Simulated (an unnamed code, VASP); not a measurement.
# One calculation of Cu, two programs

```
Cu
1.0
     0.00000    1.75327    1.75327
     1.75327    0.00000    1.75327
     1.75327    1.75327    0.00000
Cu
1
Direct
  0.00000 0.00000 0.00000
```

Change from the starting cell: strain -0.030 along x and y, -0.030 along z, atoms carried along.

Alike in both runs: task single point; functional r2SCAN; k mesh 22 × 22 × 22; occupations gaussian, width 0.15 eV; no spin polarisation.

|  | VASP | unnamed code |
| --- | --- | --- |
| version | VASP 6.6.1 | unnamed code |
| potentials or method | VASP PAW PBE potentials, release 64 (Cu) | scalar-relativistic, plane waves, PAW |
| plane-wave cutoff (eV) | 520 | 500 |
| valence electrons in the cell | 11 | 19 |

|  | VASP | unnamed code | unnamed code less VASP |
| --- | --- | --- | --- |
| gap on the k mesh at the Fermi level (eV) | none | none | - |
| pressure (GPa) | 11.9 | 11.3 | -0.65 |

VASP's potentials were made for PBE, not for r2SCAN. A gap of «none» marks a metal or a gap that the smearing closes. VASP's potentials hold 11 valence electrons a cell and the unnamed code's 19, so a difference there can come from the potentials and not from the codes.

How long it took:

|  | VASP | unnamed code |
| --- | --- | --- |
| wall time | not given | 13 s |
| run on | 1 core | 1 thread |
| processor | Intel Xeon 8259CL | Intel Xeon at 2.5 GHz (Skylake/Cascade Lake) |
| launch command | `mpirun -np 1 vasp_std > vasp.out` | `dft run input.yaml --threads 1 --pin off --max-ram 2560MiB --backend cpu --events-out ev --progress --plain --runs-dir out` |

Each time is that of a single run on a shared host, so it is rough. A run may also have computed things that aren't shown. The unnamed code was a development build.
